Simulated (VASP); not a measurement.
The system is CsI.

```
Cs I
1.0
     0.00000    3.90508    3.90508
     3.90508    0.00000    3.90508
     3.90508    3.90508    0.00000
Cs I
1 1
Direct
  0.00000 0.00000 0.00000
  0.50000 0.50000 0.50000
```

Base run:

```yaml
Program: VASP 6.6.1
Functional: r2SCAN
Potentials_or_basis: VASP PAW PBE potentials, release 64 (Cs_sv, I)
Cutoff: 550 eV
k_mesh: 6 × 6 × 6
Occupations: gaussian, width 0.05 eV
Spin: no spin polarisation
```

Its results: band gap on the k mesh 4.44 eV; pressure -0.1 GPa.

**Question.** The run is repeated on the same cell with these changes: functional from r2SCAN to PBE; cutoff from 550 eV to 500 eV. What comes out?

**Answer.** Band gap on the k mesh 3.90 eV; pressure 0.2 GPa.

Caveats: spin-orbit coupling is left out, which moves the levels of the heavy elements; the PAW data sets were made with another functional, which shifts forces and pressure a little (at least some runs).

A k mesh can miss the band edges.

Wall-clock times with 2 atoms in the input: PBE single point, 22 s; r2SCAN single point, 2.6 min. They ran on one MPI rank of Intel Xeon 8259CL. Launch command: `mpirun -np 1 vasp_std > vasp.out`. Each time covers all that its run computed. The hosts were shared with other jobs, which can slow a run.
